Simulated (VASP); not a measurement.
# Mo (I4/mmm) in VASP: notebook

The runs below take Mo through single point, with r2SCAN.

Everything below comes from runs of VASP 6.6.1. Logs are shortened: lines on timing, memory, paths and dates and some standing lists are left out, and cuts for length are marked.

### Step 1. The cell of the first run

Symmetry: I4/mmm, No. 139, tetragonal system. The conventional cell has a = 3.048 Å, b = 3.048 Å, c = 3.095 Å, α = 90.00°, β = 90.00°, γ = 90.00°. Within 3.5 Å of Mo (site symmetry 4/mmm) lie 14 Mo at 2.65 to 3.09 Å.

### Step 2. Single point, r2SCAN (strain -0.030 along x and y, -0.015 along z)

File POSCAR:

```
Mo
1.0
   -1.5238700000      1.5238700000      1.5474350000
    1.5238700000     -1.5238700000      1.5474350000
    1.5238700000      1.5238700000     -1.5474350000
Mo
1
Direct
    0.0000000000      0.0000000000      0.0000000000
```

File INCAR.step1:

```
  PREC = Accurate
  ENCUT = 520
  ISMEAR = 0
  SIGMA = 0.15
  LREAL = F
  LASPH = T
  NELM = 100
  NBANDS = 13
  GGA = PE
  ALGO = Normal
  EDIFF = 1E-4
  LWAVE = T
  LCHARG = F
```

File INCAR.step2:

```
  PREC = Accurate
  ENCUT = 520
  EDIFF = 1E-6
  ISMEAR = 0
  SIGMA = 0.15
  LREAL = F
  LASPH = T
  NELM = 100
  ALGO = Normal
  ISIF = 2
  LWAVE = F
  LCHARG = F
  METAGGA = R2SCAN
  LMIXTAU = T
  NBANDS = 13
  ISTART = 1
```

File KPOINTS:

```
regular mesh
0
Gamma
  22 22 22
```

Potentials or basis: VASP PAW PBE potentials, release 64 (Mo_sv).

On the command line:

```
$ cat potpaw_PBE.64/Mo_sv/POTCAR > POTCAR
$ cp INCAR.step1 INCAR
$ mpirun -np 1 vasp_std > vasp.out
$ cp INCAR.step2 INCAR
$ mpirun -np 1 vasp_std > vasp.out
```

OUTCAR:

```text
PREC = Accurate
   ENCUT = 520
   EDIFF = 1E-6
   ISMEAR = 0
   LREAL = F
   LASPH = T
   NELM = 100
   ISIF = 2
   METAGGA = R2SCAN
   ISTART = 1

 ion  position               nearest neighbor table
   1  0.000  0.000  0.000-

  LATTYP: Found a body centered tetragonal cell.
 ALAT       =     3.0477400000
 C/A-ratio  =     1.0154639175

  Lattice vectors:

 A1 = (  -1.5238700000,   1.5238700000,   1.5474350000)
 A2 = (   1.5238700000,  -1.5238700000,   1.5474350000)
 A3 = (   1.5238700000,   1.5238700000,  -1.5474350000)

Analysis of symmetry for initial positions (statically):
=====================================================================
 Subroutine PRICEL returns:
 Original cell was already a primitive cell.

 Routine SETGRP: Setting up the symmetry group for a
 body centered tetragonal supercell.

 Subroutine GETGRP returns: Found 16 space group operations
 (whereof 16 operations were pure point group operations)
 out of a pool of 16 trial point group operations.

The static configuration has the point symmetry D_4h.

Analysis of symmetry for dynamics (positions and initial velocities):
=====================================================================
 Subroutine PRICEL returns:
 Original cell was already a primitive cell.

 Routine SETGRP: Setting up the symmetry group for a
 body centered tetragonal supercell.

 Subroutine GETGRP returns: Found 16 space group operations
 (whereof 16 operations were pure point group operations)
 out of a pool of 16 trial point group operations.

The dynamic configuration has the point symmetry D_4h.

 Subroutine INISYM returns: Found 16 space group operations
 (whereof 16 operations are pure point group operations),
 and found     1 'primitive' translations

----------------------------------------------------------------------------------------

                                     Primitive cell

  volume of cell :      14.3737

  direct lattice vectors                    reciprocal lattice vectors
    -1.523870000  1.523870000  1.547435000     0.000000000  0.328111978  0.323115349
     1.523870000 -1.523870000  1.547435000     0.328111978  0.000000000  0.323115349
     1.523870000  1.523870000 -1.547435000     0.328111978  0.328111978  0.000000000

  length of vectors
     2.653095293  2.653095293  2.653095293     0.460500813  0.460500813  0.464020409

  position of ions in fractional coordinates (direct lattice)
     0.000000000  0.000000000  0.000000000

[... 83 lines left out ...]
   POTIM  = 0.5000    time-step for ionic-motion
   TEBEG  =    0.0;   TEEND  =   0.0 temperature during run
   PSTRESS=    0.0 pullay stress
   NELECT =      14.0000    total number of electrons
   NUPDOWN=      -1.0000    fix difference up-down
   EMIN   =  10.00;   EMAX   =-10.00  energy-range for DOS
   EFERMI =   0.00;   METHOD = LEGACY
   ISMEAR =     0;   SIGMA  =   0.15  broadening in eV -4-tet -1-fermi 0-gaus
   EFERMI_NEDOS =   21; number of points for ismear=-14 and -15
   IALGO  =     38    algorithm
   IMIX   =      4    mixing-type and parameters
     AMIX     =   0.40;   BMIX     =  1.00
     AMIX_MAG =   1.60;   BMIX_MAG =  1.00
  volume/ion in A,a.u.               =      14.37        97.00
  Fermi-wavevector in a.u.,A,eV,Ry     =   1.622787  3.066622 35.830079  2.633437
  Thomas-Fermi vector in A             =   2.716343
   LORBIT       =      0    0 simple, 1 ext, 2 COOP (PROOUT), +10 PAW based schemes
   METAGGA = R2SCAN    functional components
   LHFCALC =     F    Hartree Fock is set to
   AEXX    =    0.0000 exact exchange contribution
   IVDW    =     0    specifies the selected vdW correction
   LEPSILON=     F    determine dielectric tensor
   LRPA    =     F    only Hartree local field effects (RPA)
 non-spin polarized calculation
 Gauss-broadening in eV      SIGMA  =   0.15
  energy-cutoff  :      520.00
  volume of cell :       14.37
 maximum number of plane-waves:       403
   NGX =  9   NGY =  9   NGZ =  9

 number of electron      13.9999999 magnetization

 Free energy of the ion-electron system (eV)
  ---------------------------------------------------
  ext. energy  EPLUGINS =         0.00000000
  ---------------------------------------------------
  free energy    TOTEN  =       -25.96677328 eV

  energy without entropy =      -25.96064874  energy(sigma->0) =      -25.96371101

 E-fermi :  13.9697     XC(G=0): -15.1763

 val. band max:       13.9650969462   @ k =  -0.1364  -0.2273   0.0909
 cond. band min:      13.9794927184   @ k =  -0.3636   0.3636   0.0000
 fundamental gap:      0.0143957722
 Fermi energy:        13.9697033896

 k-point     1 :       0.0000    0.0000    0.0000
  band No.  band energies     occupation
      1     -49.2999      2.00000
      2     -21.5374      2.00000
      3     -21.5332      2.00000
      4     -21.5332      2.00000
      5       6.0515      2.00000
      6      12.2916      2.00000
      7      12.2916      2.00000
      8      12.4989      2.00000
      9      15.8717      0.00000
     10      16.1442      0.00000
     11      29.3339      0.00000
     12      29.6707      0.00000
     13      29.6707      0.00000
[... 354 lines left out ...]
  band No.  band energies     occupation
      1     -48.9102      2.00000
      2     -23.3940      2.00000
      3     -22.1174      2.00000
      4     -21.5663      2.00000
      5       7.9990      2.00000
      6      10.1186      2.00000
      7      14.8295      0.00000
      8      15.9932      0.00000
      9      16.9121      0.00000
     10      19.1623      0.00000
     11      27.0898      0.00000
     12      28.0543      0.00000
     13      34.1357      0.00000

 [... further k-points ...]

------------------------ aborting loop because EDIFF is reached ----------------------------------------

  FORCE on cell =-STRESS in cart. coord.  units (eV):
  Direction    XX          YY          ZZ          XY          YZ          ZX
  --------------------------------------------------------------------------------------
  -------------------------------------------------------------------------------------
  Total        2.7650231      2.7650231      2.2288851      0.0000000      0.0000000      0.0000000
  in kB      308.2060084    308.2060084    248.4448643      0.0000000      0.0000000      0.0000000
  external PRESSURE =     288.2856270 kB  Pullay stress =       0.0000000 kB

 VOLUME and BASIS-vectors are now :
 -----------------------------------------------------------------------------
  energy-cutoff  :      520.00
  volume of cell :       14.37
      direct lattice vectors                 reciprocal lattice vectors
    -1.523870000  1.523870000  1.547435000     0.000000000  0.328111978  0.323115349
     1.523870000 -1.523870000  1.547435000     0.328111978  0.000000000  0.323115349
     1.523870000  1.523870000 -1.547435000     0.328111978  0.328111978  0.000000000

 POSITION                                       TOTAL-FORCE (eV/Angst)
 -----------------------------------------------------------------------------------
      0.00000      0.00000      0.00000         0.000000      0.000000      0.000000
 -----------------------------------------------------------------------------------
    total drift:                                0.000000     -0.000000      0.000000

  FREE ENERGIE OF THE ION-ELECTRON SYSTEM (eV)
  ---------------------------------------------------
  free  energy   TOTEN  =       -25.9667732803 eV

  energy  without entropy=      -25.9606487417  energy(sigma->0) =      -25.96371101
```

Wall time 6.5 min (1 thread of Intel Xeon Platinum 8488C (Sapphire Rapids), shared host); peak memory 0.25 GiB.

What came out:

```
Free energy            : -25.9668 eV
Pressure               : 28.8 GPa
Band gap on the k mesh : zero (bands 7 and 8 overlap by 6.10 eV)
```

Levels at points of the mesh, in eV from the Fermi level:
```tsv
k point	band 4	band 5	band 6	band 7	band 8	band 9	band 10	band 11
(0.00, 0.00, 0.00)	-35.50	-7.92	-1.68	-1.68	-1.47	1.90	2.17	15.36
(0.50, 0.00, 0.00)	-35.52	-6.14	-3.96	1.91	1.97	2.83	5.54	12.66
(0.50, 0.50, 0.00)	-35.54	-6.18	-4.18	2.06	2.26	2.94	5.58	12.64
(0.50, 0.50, 0.50)	-36.80	-6.41	-6.37	4.61	4.66	4.66	9.91	10.34
```

Caveat: the cell differs from its parent crystal (strain -0.030 along x and y, -0.015 along z); the stress differs along the axes, from 25 to 31 GPa; the PAW data sets were made with another functional, which shifts forces and pressure a little.

### Step 3. Single point, r2SCAN (strain -0.015 along x and y, -0.030 along z)

File POSCAR:

```
Mo
1.0
   -1.5474350000      1.5474350000      1.5238700000
    1.5474350000     -1.5474350000      1.5238700000
    1.5474350000      1.5474350000     -1.5238700000
Mo
1
Direct
    0.0000000000      0.0000000000      0.0000000000
```

File INCAR.step1:

```
ALGO = Normal
EDIFF = 1E-4
ENCUT = 520
GGA = PE
ISMEAR = 0
LASPH = True
LCHARG = False
LREAL = False
LWAVE = True
NBANDS = 13
NELM = 60
PREC = Accurate
SIGMA = 0.15
```

File INCAR.step2:

```
ALGO = Normal
EDIFF = 1E-6
ENCUT = 520
ISIF = 2
ISMEAR = 0
ISTART = 1
LASPH = True
LCHARG = True
LELF = True
LMIXTAU = True
LREAL = False
LVHAR = True
LWAVE = False
METAGGA = R2SCAN
NBANDS = 13
NELM = 60
PREC = Accurate
SIGMA = 0.15
```

File KPOINTS:

```
k-points
0
Gamma
  22 22 22
```

Potentials or basis: VASP PAW PBE potentials, release 64 (Mo_sv).

On the command line:

```
$ cat potpaw_PBE.64/Mo_sv/POTCAR > POTCAR
$ cp INCAR.step1 INCAR
$ mpirun -np 1 vasp_std > vasp.out
$ cp INCAR.step2 INCAR
$ mpirun -np 1 vasp_std > vasp.out
```

Wall time 6 min (1 thread of Intel Xeon Platinum 8488C (Sapphire Rapids), shared host); peak memory 0.25 GiB.

The run converged. Its results:

- Free energy: -26.0028 eV
- Pressure: 23.1 GPa
- Band gap on the k mesh: zero (bands 7 and 8 overlap by 6.06 eV)

Stress tensor (GPa, compression positive):
```
21.16  0.00  0.00
 0.00 21.16  0.00
 0.00  0.00 27.02
```

Levels at points of the mesh, in eV from the Fermi level:
```
           k point  band 5  band 6  band 7  band 8  band 9  band 10
(0.00, 0.00, 0.00)   -7.87   -1.71   -1.50   -1.50    1.88     2.15
(0.50, 0.00, 0.00)   -6.06   -4.02    1.94    2.11    2.87     5.45
(0.50, 0.50, 0.00)   -6.03   -3.80    1.79    1.87    2.73     5.41
(0.50, 0.50, 0.50)   -6.27   -6.22    4.53    4.53    4.59     9.92
```

Caveat: the cell differs from its parent crystal (strain -0.015 along x and y, -0.030 along z); the stress differs along the axes, from 21 to 27 GPa; the PAW data sets were made with another functional, which shifts forces and pressure a little.
